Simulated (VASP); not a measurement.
Input of a VASP 6.6.1 run:

The input INCAR:

```
PREC     = Accurate       # precision mode
ENCUT    = 600            # plane-wave cutoff, eV
EDIFF    = 1E-6           # SCF threshold, eV
ISMEAR   = 0              # smearing method
SIGMA    = 0.05           # smearing width, eV
LREAL    = False          # projectors in reciprocal space
LASPH    = True           # aspherical terms in the spheres
NELM     = 200            # most SCF steps
ALGO     = Normal         # electronic algorithm
ISIF     = 2              # what is computed and relaxed
LWAVE    = False          # write WAVECAR
LCHARG   = False          # write CHGCAR
ISPIN    = 2              # spin polarisation
MAGMOM   = 8.24 8.24      # initial moments
LORBIT   = 11             # projections on sites
LMAXMIX  = 6              # l up to which the mixer works
LDAU     = True           # DFT+U
LDAUTYPE = 2            
LDAUL    = 3              # shell
LDAUU    = 6              # U, eV
LDAUJ    = 0            
LDAUPRINT= 1            
GGA      = PE             # functional
NBANDS   = 29             # bands
GGA_COMPAT= False
```

The input KPOINTS:

```
regular mesh
0
Gamma
  14 14 8
```

The input POSCAR:

```
Gd
1.0
    3.6017893480      0.0000000000      0.0000000000
   -1.8008946740      3.1192410745      0.0000000000
    0.0000000000      0.0000000000      5.7756529627
Gd
2
Direct
    0.3333333333      0.6666666667      0.2500000000
    0.6666666667      0.3333333333      0.7500000000
```

Potentials or basis: VASP PAW PBE potentials, release 64 (Gd).

Run with:

```bash
$ cat potpaw_PBE.64/Gd/POTCAR > POTCAR
$ mpirun -np 1 vasp_std > vasp.out
```

Problem. Predict the net moment.

Solution. 15.58 μB per cell.

Problem. What does it give for the site moments?

Solution. Gd +7.12 μB.

Problem. Predict the pressure.

Solution. 1.8 GPa.

Eigenvalues of the final occupation matrices:
```tsv
site	spin	trace	eigenvalues
site 1 f	1	6.93	0.99 0.99 0.99 0.99 0.99 0.99 0.99
site 1 f	2	0.00	0.00 0.00 0.00 0.00 0.00 0.00 0.00
site 2 f	1	6.93	0.99 0.99 0.99 0.99 0.99 0.99 0.99
site 2 f	2	0.00	0.00 0.00 0.00 0.00 0.00 0.00 0.00
```

Caveat: spin-orbit coupling is left out, which moves the levels of the heavy elements. The state reached can hang on the start; a lower one may exist.

Time and hardware: the PBE+U single point behind this (2 atoms in its input) took 7.1 min (wall time) on one MPI rank of Intel Xeon 6975P-C (Granite Rapids). The host was shared, so the time is rough.
